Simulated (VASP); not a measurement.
MgSe:

```
Mg Se
1.0
     0.00000    2.97354    2.97354
     2.97354    0.00000    2.97354
     2.97354    2.97354    0.00000
Mg Se
1 1
Direct
  0.00000 0.00000 0.00000
  0.25000 0.25000 0.25000
```

Base run:

```yaml
Program: VASP 6.6.1
Functional: r2SCAN
Potentials_or_basis: VASP PAW PBE potentials, release 64 (Mg, Se)
Cutoff: 660 eV
k_mesh: 8 × 8 × 8
Occupations: gaussian, width 0.01 eV
Spin: no spin polarisation
```

Its results: band gap on the k mesh 3.32 eV, direct; pressure -0.2 GPa.

Question: The run is repeated on the same cell with these changes: functional from r2SCAN to PBE; cutoff from 660 eV to 600 eV; k mesh from 8 × 8 × 8 to 4 × 4 × 4. What comes out?

Answer: Band gap on the k mesh 2.63 eV, direct; pressure 1.2 GPa.

Several settings changed at once, so the effect can't be laid on one alone.

Caveats: some runs use coarse meshes; the PAW data sets were made with another functional, which shifts forces and pressure a little (some runs).

Wall-clock times with 2 atoms in the input: PBE single point, 5.4 s; r2SCAN single point, 45 s. They ran on one MPI rank of Intel Xeon 6975P-C (Granite Rapids). The times give a sense of scale, and aren't a controlled comparison. The hosts were shared with other jobs, which can slow a run.
